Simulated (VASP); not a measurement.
Input of a VASP 6.6.1 run:

INCAR

```
PREC     = Accurate       # precision mode
ENCUT    = 500            # plane-wave cutoff, eV
EDIFF    = 1E-6           # SCF threshold, eV
ISMEAR   = 0              # smearing method
SIGMA    = 0.05           # smearing width, eV
LREAL    = False          # projectors in reciprocal space
LASPH    = True           # aspherical terms in the spheres
NELM     = 200            # most SCF steps
ALGO     = Normal         # electronic algorithm
ISIF     = 2              # what is computed and relaxed
LWAVE    = False          # write WAVECAR
LCHARG   = False          # write CHGCAR
ISPIN    = 2              # spin polarisation
MAGMOM   = 1 0.88 0.88    # initial moments
LORBIT   = 11             # projections on sites
NUPDOWN  = 3.0            # fixed moment
LMAXMIX  = 4              # l up to which the mixer works
LDAU     = True           # DFT+U
LDAUTYPE = 1            
LDAUL    = 2 -1           # shell
LDAUU    = 3 0            # U, eV
LDAUJ    = 0.9 0        
LDAUPRINT= 1            
GGA      = CA             # functional
NBANDS   = 22             # bands
GGA_COMPAT= False
```

KPOINTS

```
regular mesh
0
Gamma
  6 6 6
```

The input POSCAR:

```
PdS2
1.0
    0.0000000000      2.9540081000      2.9540081000
    2.9540081000      0.0000000000      2.9540081000
    2.9540081000      2.9540081000      0.0000000000
Pd S
1 2
Direct
    0.0000000000      0.0000000000      0.0000000000
    0.2500000000      0.2500000000      0.2500000000
    0.7500000000      0.7500000000      0.7500000000
```

Potentials or basis: VASP PAW LDA potentials, release 64 (Pd, S).

The run is started by

```console
$ cat potpaw_LDA.64/Pd/POTCAR potpaw_LDA.64/S/POTCAR > POTCAR
$ mpirun -np 1 vasp_std > vasp.out
```

**Question.** What does it give for the pressure?

**Answer.** 0.2 GPa.

Eigenvalues of the final occupation matrices:
```csv
site,spin,trace,eigenvalues
site 1 d,1,4.80,0.94 0.94 0.97 0.97 0.97
site 1 d,2,3.84,0.67 0.67 0.67 0.91 0.91
```

Caveat: the total moment is fixed, so each spin has its own Fermi level and the state may be an excited one.

Timing: the LDA+U single point behind this (3 atoms in its input) needed 20 s (wall time) on one MPI rank of Intel Xeon (Emerald Rapids). The host was shared with other jobs.
